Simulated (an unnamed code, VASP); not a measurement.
Ag in VASP and in the unnamed code

Contents of INCAR:

```
  PREC = Accurate
  ENCUT = 520
  EDIFF = 1E-7
  ISMEAR = -1
  SIGMA = 0.1
  LREAL = False
  LASPH = True
  NELM = 100
  ALGO = Normal
  ISIF = 2
  LWAVE = False
  LCHARG = False
  NBANDS = 12
```

File KPOINTS:

```
Automatic mesh
0
Gamma
  14 14 14
```

File POSCAR:

```
Ag
1.0
    0.0000000000      1.9996579419      1.9996579419
    1.9996579419      0.0000000000      1.9996579419
    1.9996579419      1.9996579419      0.0000000000
Ag
1
Direct
    0.0000000000      0.0000000000      0.0000000000
```

Input for the unnamed code:

```yaml
crystal:
  lattice:
    - [0.0, 1.9996579419, 1.9996579419]
    - [1.9996579419, 0.0, 1.9996579419]
    - [1.9996579419, 1.9996579419, 0.0]
  atoms:
    - { symbol: Ag, position: [0.0, 0.0, 0.0] }
hamiltonian:
  xc: lda
  pseudopotentials:
    kind: paw
    paw:
      Ag: "pseudopotentials/Ag.paw"
basis:
  ecutwfc: 420
  fft_grid_basis: typed
kpoints:
  mp_grid: { grid: [14, 14, 14], shift: [0, 0, 0] }
magnetization:
  spin_polarized: false
scf:
  occupations: { method: fermi_dirac, width: 0.1 }
  lower_state_search: "off"
output:
  stress: true
```

Alike in both runs: task single point; functional LDA; k mesh 14 × 14 × 14; occupations fermi-dirac, width 0.1 eV; no spin polarisation.

|  | VASP | unnamed code |
| --- | --- | --- |
| version | VASP 6.6.1 | unnamed code |
| potentials or method | VASP PAW LDA potentials, release 64 (Ag), cutoff 520 eV | plane waves (420 eV) with PAW, scalar-relativistic |
| valence electrons in the cell | 11 | 19 |

The unnamed code gave:

* pressure (GPa): 0.2

Which values does VASP return?

Pressure (GPa): 0.3.

LDA's correlation is that of Perdew and Zunger in VASP and of Perdew and Wang (1992) in the unnamed code. VASP's potentials hold 11 valence electrons a cell and the unnamed code's 19, so a difference there can come from the potentials and not from the codes.

Run times:

|  | VASP | unnamed code |
| --- | --- | --- |
| wall time | not given | 0.68 s |
| run on | 1 core | 2 threads |
| processor | Intel Xeon 8259CL | Intel Xeon 6975P-C (Granite Rapids) |
| launch command | `mpirun -np 1 vasp_std > vasp.out` | `dft run input.yaml --threads 2 --pin off --max-ram 5120MiB --backend cpu --events-out ev --progress --plain --runs-dir out` |

Each time is that of a single run on a host shared with other jobs, which can slow it. A run may also have computed things that aren't shown. The unnamed code was a development build. These times show the scale of the cost.
